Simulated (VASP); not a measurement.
Rh, 2 atoms in the cell. Symmetry: P-3m1, No. 164, trigonal system. Conventional cell: a = 2.731 Å, b = 2.731 Å, c = 4.428 Å, α = 90.00°, β = 90.00°, γ = 120.00°. Rh (site symmetry 3m) has 12 Rh at 2.60 to 2.84 Å within 3.4 Å.  This cell differs from its parent crystal: atom 1 (Rh) moved by (+0.000, -0.150) A along y and z.

- Program: VASP 6.6.1
- Task: single point
- Functional: PBEsol
- Potentials or basis: VASP PAW PBE potentials, release 64 (Rh_pv)
- Cutoff: 520 eV
- k mesh: 18 × 18 × 12
- Occupations: gaussian, width 0.15 eV
- Spin: no spin polarisation
- Dipole correction: no
- Further INCAR settings: ALGO = Fast; EDIFF = 1e-07; NBANDS = 22

Potentials or basis: VASP PAW PBE potentials, release 64 (Rh_pv).

Command:

```console
$ cat potpaw_PBE.64/Rh_pv/POTCAR > POTCAR
$ mpirun -np 1 vasp_std > vasp.out
```

Hardware: 1 thread of AMD EPYC 7R13 Processor (Zen 3), with other jobs on the host.

Problem. Estimate the wall time of this run.

Solution. It took 3.1 min on 1 thread of AMD EPYC 7R13 Processor (Zen 3), on a shared host, peak memory 0.25 GiB. Counts: scf iterations 16, k points 394.
